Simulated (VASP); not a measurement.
Here is a VASP 6.6.1 calculation.

Contents of POSCAR:

```
CeO2
1.0
    0.0000000000      2.7139359029      2.7139359029
    2.7139359029      0.0000000000      2.7139359029
    2.7139359029      2.7139359029      0.0000000000
Ce O
1 2
Direct
    0.0000000000      0.0000000000      0.0000000000
    0.2500000000      0.2500000000      0.2500000000
    0.7500000000      0.7500000000      0.7500000000
```

File INCAR.step1:

```
SYSTEM = CeO2
PREC     = Accurate       ! precision mode
ENCUT    = 520            ! plane-wave cutoff, eV
ISMEAR   = -1             ! smearing method
SIGMA    = 0.1            ! smearing width, eV
LREAL    = .FALSE.        ! projectors in reciprocal space
LASPH    = .TRUE.         ! aspherical terms in the spheres
NELM     = 80             ! most SCF steps
NBANDS   = 19             ! bands
GGA      = PE             ! functional
ALGO     = Normal         ! electronic algorithm
EDIFF    = 1E-4           ! SCF threshold, eV
LWAVE    = .TRUE.         ! write WAVECAR
LCHARG   = .FALSE.        ! write CHGCAR
```

INCAR.step2

```
SYSTEM = CeO2
PREC     = Accurate       ! precision mode
ENCUT    = 520            ! plane-wave cutoff, eV
EDIFF    = 1E-6           ! SCF threshold, eV
ISMEAR   = -1             ! smearing method
SIGMA    = 0.1            ! smearing width, eV
LREAL    = .FALSE.        ! projectors in reciprocal space
LASPH    = .TRUE.         ! aspherical terms in the spheres
NELM     = 80             ! most SCF steps
ALGO     = Normal         ! electronic algorithm
ISIF     = 2              ! what is computed and relaxed
LWAVE    = .FALSE.        ! write WAVECAR
LCHARG   = .FALSE.        ! write CHGCAR
METAGGA  = R2SCAN         ! meta-GGA
LMIXTAU  = .TRUE.       
NBANDS   = 19             ! bands
ISTART   = 1
```

KPOINTS

```
regular mesh
0
G
  11 11 11
  0 0 0
```

Potentials or basis: VASP PAW PBE potentials, release 64 (Ce, O).

Run with:

```console
$ cat potpaw_PBE.64/Ce/POTCAR potpaw_PBE.64/O/POTCAR > POTCAR
$ cp INCAR.step1 INCAR
$ mpirun -np 1 vasp_std > vasp.out
$ cp INCAR.step2 INCAR
$ mpirun -np 1 vasp_std > vasp.out
```

Problem. Predict the pressure.

Solution. 0.8 GPa.

Problem. Predict the band gap on the k mesh.

Solution. 2.19 eV (least direct gap 2.27 eV).

Caveat: the PAW data sets were made with another functional, which shifts forces and pressure a little; spin-orbit coupling is left out, which moves the levels of the heavy elements; an odd mesh through Γ misses points on the zone boundary, where band edges can lie.

Run time: the r2SCAN single point behind this (3 atoms in its input) took 2 min (wall time) on one MPI rank of Intel Xeon 6975P-C (Granite Rapids). The host was shared with other jobs, which can slow a run.
